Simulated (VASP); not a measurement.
A run of VASP 6.6.1:

INCAR

```
SYSTEM = HPt2
ALGO     = Normal         ! electronic algorithm
EDIFF    = 1E-6           ! SCF threshold, eV
ENCUT    = 500            ! plane-wave cutoff, eV
GGA      = PE             ! functional
GGA_COMPAT= .False.      
ISIF     = 2              ! what is computed and relaxed
ISMEAR   = 0              ! smearing method
LASPH    = .True.         ! aspherical terms in the spheres
LCHARG   = .False.        ! write CHGCAR
LREAL    = .False.        ! projectors in reciprocal space
LWAVE    = .False.        ! write WAVECAR
NBANDS   = 18             ! bands
NELM     = 120            ! most SCF steps
PREC     = Accurate       ! precision mode
SIGMA    = 0.1            ! smearing width, eV
```

KPOINTS

```
k-points
0
Gamma
  18 18 18
  0 0 0
```

File POSCAR:

```
HPt2
1.0
   -1.8361078597      1.8361078597      3.0359605035
    1.8361078597     -1.8361078597      3.0359605035
    1.8361078597      1.8361078597     -3.0359605035
H Pt
1 2
Direct
    0.0000000000      0.0000000000      0.0000000000
    0.7148693295      0.7148693295      0.0000000000
    0.2851306705      0.2851306705      0.0000000000
```

Potentials or basis: VASP PAW PBE potentials, release 64 (H, Pt).

Run with:

```sh
$ cat potpaw_PBE.64/H/POTCAR potpaw_PBE.64/Pt/POTCAR > POTCAR
$ mpirun -np 1 vasp_std > vasp.out
```

Hardware: 1 thread of Intel(R) Xeon(R) Processor (Emerald Rapids), on a shared host.

Task: Estimate the wall time of this run.

Result: It took 5.7 min on 1 thread of Intel(R) Xeon(R) Processor (Emerald Rapids) (shared host), peak memory 0.41 GiB. Counts: scf iterations 11, k points 480.
